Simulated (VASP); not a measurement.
# P (Pm-3m) in VASP: a series of runs, part 2 of 2

VASP 6.6.1. Earlier steps stand in the parts before.

## (4) Relaxation of cell and atoms, PBEsol+D3(BJ), target pressure 1e-06 GPa, at which the enthalpy is minimised

This run uses another cell than the first one, of 13.71 Å³/atom.

File INCAR:

```
  PREC = Accurate
  ENCUT = 500
  EDIFF = 1E-7
  ISMEAR = 0
  SIGMA = 0.1
  LREAL = False
  LASPH = True
  NELM = 120
  ALGO = Normal
  ISIF = 3
  LWAVE = False
  LCHARG = False
  GGA = PS
  IVDW = 12
  IBRION = 2
  NSW = 70
  EDIFFG = -0.004
  PSTRESS = 9.999999999999999e-06
  GGA_COMPAT = False
  NELMIN = 4
```

File KPOINTS:

```
Automatic mesh
0
Gamma
  20 20 20
```

File POSCAR:

```
P
1.0
    2.3936131591      0.0000000000      0.0000000000
    0.0000000000      2.3936131591      0.0000000000
    0.0000000000      0.0000000000      2.3936131591
P
1
Direct
    0.0000000000      0.0000000000      0.0000000000
```

Potentials or basis: VASP PAW PBE potentials, release 64 (P).

Run with:

```
$ cat potpaw_PBE.64/P/POTCAR > POTCAR
$ mpirun -np 1 vasp_std > vasp.out
```

OUTCAR:

```text
PREC = Accurate
   ENCUT = 500
   EDIFF = 1E-7
   ISMEAR = 0
   LREAL = False
   LASPH = True
   NELM = 120
   ISIF = 3
   GGA = PS
   IVDW = 12
   IBRION = 2
   NSW = 70
   EDIFFG = -0.004
   PSTRESS = 9.999999999999999e-06
   NELMIN = 4
 IVDW          = 12

 ion  position               nearest neighbor table
   1  0.000  0.000  0.000-

  LATTYP: Found a simple cubic cell.
 ALAT       =     2.3936131591

  Lattice vectors:

 A1 = (   2.3936131591,   0.0000000000,   0.0000000000)
 A2 = (   0.0000000000,   2.3936131591,   0.0000000000)
 A3 = (   0.0000000000,   0.0000000000,   2.3936131591)

Analysis of symmetry for initial positions (statically):
=====================================================================
 Subroutine PRICEL returns:
 Original cell was already a primitive cell.

 Routine SETGRP: Setting up the symmetry group for a
 simple cubic supercell.

 Subroutine GETGRP returns: Found 48 space group operations
 (whereof 48 operations were pure point group operations)
 out of a pool of 48 trial point group operations.

The static configuration has the point symmetry O_h .

Analysis of symmetry for dynamics (positions and initial velocities):
=====================================================================
 Subroutine PRICEL returns:
 Original cell was already a primitive cell.

 Routine SETGRP: Setting up the symmetry group for a
 simple cubic supercell.

 Subroutine GETGRP returns: Found 48 space group operations
 (whereof 48 operations were pure point group operations)
 out of a pool of 48 trial point group operations.

The dynamic configuration has the point symmetry O_h .

 Subroutine INISYM returns: Found 48 space group operations
 (whereof 48 operations are pure point group operations),
 and found     1 'primitive' translations

----------------------------------------------------------------------------------------

                                     Primitive cell

  volume of cell :      13.7139

  direct lattice vectors                    reciprocal lattice vectors
[... 90 lines left out ...]
   NFREE  =      1    steps in history (QN), initial steepest desc. (CG)
   ISIF   =      3    stress and relaxation
   ISYM   =      2    0-nonsym 1-usesym 2-fastsym
   POTIM  = 0.5000    time-step for ionic-motion
   TEBEG  =    0.0;   TEEND  =   0.0 temperature during run
   PSTRESS=    0.0 pullay stress
   NELECT =       5.0000    total number of electrons
   NUPDOWN=      -1.0000    fix difference up-down
   EMIN   =  10.00;   EMAX   =-10.00  energy-range for DOS
   EFERMI =   0.00;   METHOD = LEGACY
   ISMEAR =     0;   SIGMA  =   0.10  broadening in eV -4-tet -1-fermi 0-gaus
   EFERMI_NEDOS =   21; number of points for ismear=-14 and -15
   IALGO  =     38    algorithm
   IMIX   =      4    mixing-type and parameters
     AMIX     =   0.40;   BMIX     =  1.00
     AMIX_MAG =   1.60;   BMIX_MAG =  1.00
  volume/ion in A,a.u.               =      13.71        92.55
  Fermi-wavevector in a.u.,A,eV,Ry     =   1.169529  2.210089 18.610012  1.367797
  Thomas-Fermi vector in A             =   2.306000
   LORBIT       =      0    0 simple, 1 ext, 2 COOP (PROOUT), +10 PAW based schemes
   GGA     = PS    functional components
   LHFCALC =     F    Hartree Fock is set to
   AEXX    =    0.0000 exact exchange contribution
   IVDW    =    12    specifies the selected vdW correction
   LEPSILON=     F    determine dielectric tensor
   LRPA    =     F    only Hartree local field effects (RPA)
 conjugate gradient relaxation of ions
 non-spin polarized calculation
 Gauss-broadening in eV      SIGMA  =   0.10
  energy-cutoff  :      500.00
  volume of cell :       13.71
 maximum number of plane-waves:       365
 NGX is ok and might be reduce to    18

--------------------------------------- Ionic step        1  -------------------------------------------

 number of electron       4.9999998 magnetization

 Free energy of the ion-electron system (eV)
  ---------------------------------------------------
  ext. energy  EPLUGINS =         0.00000000
  ---------------------------------------------------
  free energy    TOTEN  =        -5.76239035 eV

  energy without entropy =       -5.76005707  energy(sigma->0) =       -5.76122371

------------------------ aborting loop because EDIFF is reached ----------------------------------------

 Edisp (eV)   -0.41337

 E8    (eV) :    -0.2453
[... 73 lines left out ...]
--------------------------------------- Ionic step        3  -------------------------------------------

 number of electron       4.9999998 magnetization

 Free energy of the ion-electron system (eV)
  ---------------------------------------------------
  ext. energy  EPLUGINS =         0.00000000
  ---------------------------------------------------
  free energy    TOTEN  =        -5.76269208 eV

  energy without entropy =       -5.76036218  energy(sigma->0) =       -5.76152713

 E-fermi :  10.5979     XC(G=0): -11.6349

 val. band max:       10.5909709843   @ k =   0.2000   0.2000   0.0500
 cond. band min:      10.6215847139   @ k =   0.1500   0.1500   0.0500
 fundamental gap:      0.0306137296
 Fermi energy:        10.5979081617

 k-point     1 :       0.0000    0.0000    0.0000
  band No.  band energies     occupation
      1      -6.6738      2.00000
      2      15.7955      0.00000
      3      15.7955      0.00000
      4      15.7955      0.00000
      5      17.2131      0.00000
      6      17.2131      0.00000
[... 199 lines left out ...]
 k-point    24 :       0.2000    0.1000    0.0000
  band No.  band energies     occupation
      1      -5.4833      2.00000
      2       9.0719      2.00000
      3      13.5620      0.00000
      4      16.7321      0.00000
      5      19.8945      0.00000
      6      24.0069      0.00000

 [... further k-points ...]

------------------------ aborting loop because EDIFF is reached ----------------------------------------

 Edisp (eV)   -0.41307

 E8    (eV) :    -0.2451
[... 28 lines left out ...]
  energy  without entropy=       -6.1734303596  energy(sigma->0) =       -6.17459531

  enthalpy is  TOTEN    =        -6.1757601821 eV   P V=        0.0000000857

 reached required accuracy - stopping structural energy minimisation
```

It took 45 s on 1 thread of Intel Xeon 8481C, shared host; peak memory 0.14 GiB.

What came out:

```
Free energy                                                : -6.1758 eV
Relaxed volume                                             : 13.72 Å³/atom
Relaxed cell                                               : a = 2.394 Å, b = 2.394 Å, c = 2.394 Å, α = 90.00°, β = 90.00°, γ = 90.00°
Space group after relaxing (to 0.1 Å)                      : Pm-3m (No. 221)
Energy change on relaxing (the run minimises the enthalpy) : -0.0 meV/atom
Ionic steps                                                : 3
Pressure after relaxing                                    : 0.0 GPa
Band gap on the k mesh                                     : zero (an odd number of electrons rules out a gap without spin polarisation)
Dispersion energy per atom                                 : -0.413 eV
```

Final structure:
```xyz
1
Lattice="2.3942 0.0000 0.0000 0.0000 2.3942 0.0000 0.0000 0.0000 2.3942" Properties=species:S:1:pos:R:3 pbc="T T T"
P     0.0000    0.0000    0.0000
```

Levels at points of the mesh, in eV from the Fermi level:
```csv
k point,band 1,band 2,band 3,band 4,band 5,band 6
"(0.00, 0.00, 0.00)",-17.27,5.20,5.20,5.20,6.62,6.62
"(0.50, 0.00, 0.00)",-12.61,-9.38,8.29,8.29,9.34,14.48
"(0.50, 0.50, 0.00)",-7.53,-5.71,-5.71,0.37,11.16,17.19
"(0.50, 0.50, 0.50)",-2.37,-2.37,-2.37,-1.06,4.29,4.29
```

Caveat: the cell is relaxed towards a set pressure, so the run minimises the enthalpy, not the energy; the PAW data sets were made with another functional, which shifts forces and pressure a little; an odd number of electrons without spin polarisation forces a metal; a magnetic or distorted state may lie lower.

## (5) Overview

```csv
cell,gap on the mesh (eV),pressure (GPa)
"relaxed to 200 GPa from a = 2.020 Å, 1 atom",none,200.0
"relaxed to 1e-06 GPa from a = 2.222 Å, 1 atom",none,0.0
"relaxed to 1e-06 GPa from a = 2.394 Å, 1 atom",none,0.0
```

Alike in all rows: task relaxation of cell and atoms; level PBEsol+D3(BJ); potentials or basis VASP PAW PBE potentials, release 64 (P); no spin polarisation; k mesh 20 × 20 × 20; cutoff (eV) 500; smearing gaussian 0.1 eV.

Caveats: the cell is relaxed towards a set pressure, so the run minimises the enthalpy, not the energy; the PAW data sets were made with another functional, which shifts forces and pressure a little; an odd number of electrons without spin polarisation forces a metal; a magnetic or distorted state may lie lower; the volume moved by over 15 % at a fixed basis, so the end points are rough (at least some runs).

Absolute energies hang on the potentials; compare differences alone.

The gap in the log of VASP goes by the Fermi energy; the results here count the filled bands.